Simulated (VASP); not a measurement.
Input of a VASP 6.6.1 run:

INCAR

```
PREC = Accurate ; ENCUT = 400
EDIFF = 1E-6 ; ISMEAR = 0
SIGMA = 0.02 ; LREAL = False
LASPH = True ; NELM = 120
ALGO = Normal ; ISIF = 2
LWAVE = False ; LCHARG = False
LDIPOL = True ; IDIPOL = 3
DIPOL = 0.5 0.5 0.500 ; GGA = PE
IVDW = 12 ; NBANDS = 18
GGA_COMPAT = False ; NELMDL = -8
```

KPOINTS

```
regular mesh
0
Gamma
  9 9 1
```

The input POSCAR:

```
HfS2
1.0
    3.4010000000      0.0000000000      0.0000000000
   -1.7005000000      2.9453523983      0.0000000000
    0.0000000000      0.0000000000     32.0000000000
Hf S
1 2
Direct
    0.0000000000      0.0000000000      0.5000000000
    0.3333333333      0.6666666667      0.5419375000
    0.6666666667      0.3333333333      0.4580625000
```

Potentials or basis: VASP PAW PBE potentials, release 64 (Hf_pv, S).

Launch:

```console
$ cat potpaw_PBE.64/Hf_pv/POTCAR potpaw_PBE.64/S/POTCAR > POTCAR
$ mpirun -np 1 vasp_std > vasp.out
```

Task: What does it give for the dispersion energy per atom?

Result: -0.267 eV.

Task: What does it give for the band gap on the k mesh?

Result: 1.03 eV (least direct gap 1.90 eV).

Task: What does it give for the largest force?

Result: 3.346 eV/Å.

Forces on the atoms (eV/Å):
```
Hf   0.000  0.000  0.000
S    0.000  0.000  3.346
S    0.000  0.000 -3.346
```

Caveat: spin-orbit coupling is left out, which moves the levels of the heavy elements.

The PBE+D3(BJ) single point behind this (3 atoms in its input) needed 2.1 min (wall time) on one MPI rank of Intel Xeon 8481C. The host was shared, so the time is rough.
